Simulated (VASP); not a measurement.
Set up this calculation in VASP 6.6.1, as the native input.

```yaml
Task: single point
Functional: r2SCAN
Potentials_or_basis: VASP PAW PBE potentials, release 64 (Al, Ga_d, N)
Cutoff: 520 eV
k_mesh: 6 × 8 × 4
Occupations: gaussian, width 0.02 eV
Spin: no spin polarisation
Dipole_correction: no
Further_INCAR_settings: ALGO = Normal; EDIFF = 1e-06; NBANDS = 31
```

Crystal: Al3GaN4.

```xyz
8
Lattice="5.0557 0.0000 0.0000 0.0000 3.1348 0.0000 -0.0033 0.0000 5.4276" Properties=species:S:1:pos:R:3 pbc="T T T"
Al    2.5284    1.5674    0.9078
Al    0.0002    1.5674    4.5315
Al    0.0038    0.0000    1.8000
Ga    2.5229    0.0000    3.6160
N     0.5577    0.0000    3.6165
N     0.6198    1.5674    0.9070
N     3.1592    1.5674    4.5628
N     3.1509    0.0000    1.7688
```

The input as run:

POSCAR

```
Al3GaN4
1.0
    5.0556661666      0.0000000000      0.0000491451
    0.0000000000      3.1347984333      0.0000000000
   -0.0033151267      0.0000000000      5.4275738950
Al Ga N
3 1 4
Direct
    0.5002177944      0.5000000000      0.1672498542
    0.0005905808      0.5000000000      0.8348988223
    0.0009644396      0.0000000000      0.3316439909
    0.4994603572      0.0000000000      0.6662261063
    0.1107578998      0.0000000000      0.6663259942
    0.1227097768      0.5000000000      0.1671057858
    0.6254356338      0.5000000000      0.8406636386
    0.6234625174      0.0000000000      0.3258868078
```

INCAR.step1

```
ALGO     = Normal         # electronic algorithm
EDIFF    = 1E-4           # SCF threshold, eV
ENCUT    = 520            # plane-wave cutoff, eV
GGA      = PE             # functional
ISMEAR   = 0              # smearing method
LASPH    = T              # aspherical terms in the spheres
LCHARG   = F              # write CHGCAR
LREAL    = F              # projectors in reciprocal space
LWAVE    = T              # write WAVECAR
NBANDS   = 31             # bands
NELM     = 100            # most SCF steps
PREC     = Accurate       # precision mode
SIGMA    = 0.02           # smearing width, eV
```

INCAR.step2

```
ALGO     = Normal         # electronic algorithm
EDIFF    = 1E-6           # SCF threshold, eV
ENCUT    = 520            # plane-wave cutoff, eV
ISIF     = 2              # what is computed and relaxed
ISMEAR   = 0              # smearing method
ISTART   = 1            
LASPH    = T              # aspherical terms in the spheres
LCHARG   = T              # write CHGCAR
LELF     = T              # ELF
LMIXTAU  = T            
LREAL    = F              # projectors in reciprocal space
LVHAR    = T            
LWAVE    = F              # write WAVECAR
METAGGA  = R2SCAN         # meta-GGA
NBANDS   = 31             # bands
NELM     = 100            # most SCF steps
PREC     = Accurate       # precision mode
SIGMA    = 0.02           # smearing width, eV
```

KPOINTS

```
k-points
0
Gamma
  6 8 4
```

Potentials or basis: VASP PAW PBE potentials, release 64 (Al, Ga_d, N).

The run is started by

```bash
$ cat potpaw_PBE.64/Al/POTCAR potpaw_PBE.64/Ga_d/POTCAR potpaw_PBE.64/N/POTCAR > POTCAR
$ cp INCAR.step1 INCAR
$ mpirun -np 1 vasp_std > vasp.out
$ cp INCAR.step2 INCAR
$ mpirun -np 1 vasp_std > vasp.out
```

It gave:

| Property | Result |
| --- | --- |
| Pressure | -2.0 GPa |
| Largest force | 0.091 eV/Å |
| Band gap on the k mesh | 4.08 eV |

Caveat: the PAW data sets were made with another functional, which shifts forces and pressure a little.

Wall time 13 min on 1 thread of Intel(R) Xeon(R) Platinum 8259CL CPU @ 2.50GHz (Skylake/Cascade Lake), on a shared host, peak memory 0.31 GiB.
